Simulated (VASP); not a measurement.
**In3Se: relaxation of cell and atoms with PBEsol+D4**

Crystal: In3Se.

```xyz
4
Lattice="4.8038 0.0000 0.0000 0.0000 4.8038 0.0000 0.0000 0.0000 4.8038" Properties=species:S:1:pos:R:3 pbc="T T T"
In    0.0000    2.4019    2.4019
In    2.4019    0.0000    2.4019
In    2.4019    2.4019    0.0000
Se    0.0000    0.0000    0.0000
```

| Quantity | Value |
| --- | --- |
| Program | VASP 6.6.1 |
| Task | relaxation of cell and atoms |
| Functional | PBEsol |
| Dispersion | D4 |
| Potentials or basis | VASP PAW PBE potentials, release 64 (In_d, Se) |
| Cutoff | 600 eV |
| k mesh | 10 × 10 × 10 |
| Occupations | gaussian, width 0.1 eV |
| Spin | no spin polarisation |
| Dipole correction | no |
| Further INCAR settings | ALGO = Normal; EDIFF = 1e-07; IBRION = 2; EDIFFG = -0.01; NSW = 80; ISIF = 3 |

```yaml
Relaxed_volume: 24.70 Å³/atom
Relaxed_cell: a = 4.623 Å, b = 4.623 Å, c = 4.623 Å, α = 90.00°, β = 90.00°, γ = 90.00°
Space_group_after_relaxing_to_0.1_Å: Pm-3m (No. 221)
Energy_gained_by_relaxing: 43.4 meV/atom
Ionic_steps: 3
Pressure_after_relaxing: 0.0 GPa
Band_gap_on_the_k_mesh: zero (an odd number of electrons rules out a gap without spin polarisation)
Dispersion_energy_per_atom: -0.222 eV
```

The path:
```csv
step,energy change (eV),largest force (eV/Å),pressure (GPa),volume (Å³)
1,0.0000,0.0000,-4.12,110.85
2,-0.1721,0.0000,-0.48,99.80
3,-0.1736,0.0000,-0.02,98.80
```

Final structure:
```cif
data_structure
_symmetry_space_group_name_H-M 'P 1'
_symmetry_Int_Tables_number 1
_cell_length_a 4.6230
_cell_length_b 4.6230
_cell_length_c 4.6230
_cell_angle_alpha 90.000
_cell_angle_beta 90.000
_cell_angle_gamma 90.000
_cell_volume 98.80
loop_
_atom_site_label
_atom_site_type_symbol
_atom_site_fract_x
_atom_site_fract_y
_atom_site_fract_z
_atom_site_occupancy
In1 In 0.00000 0.50000 0.50000 1
In2 In 0.50000 0.00000 0.50000 1
In3 In 0.50000 0.50000 0.00000 1
Se1 Se 0.00000 0.00000 0.00000 1
```

Levels at points of the mesh, in eV from the Fermi level:
```tsv
k point	band 18	band 19	band 20	band 21	band 22	band 23	band 24	band 25	band 26	band 27
(0.00, 0.00, 0.00)	-3.71	-3.71	-3.71	-2.01	-2.01	1.24	1.24	1.24	4.49	4.49
(0.50, 0.00, 0.00)	-5.06	-2.75	-2.75	-1.26	-1.09	-0.24	-0.24	1.24	4.14	4.15
(0.50, 0.50, 0.00)	-6.38	-6.08	-2.16	-1.00	-0.50	-0.50	1.70	1.77	1.77	2.03
(0.50, 0.50, 0.50)	-4.75	-4.75	-4.39	-4.39	-4.39	-3.61	3.42	3.42	3.42	8.70
```

Run time: 7.5 min on 1 thread of Intel Xeon 8481C, on a shared host, peak memory 0.38 GiB.

Caveat: the PAW data sets were made with another functional, which shifts forces and pressure a little; spin-orbit coupling is left out, which moves the levels of the heavy elements.
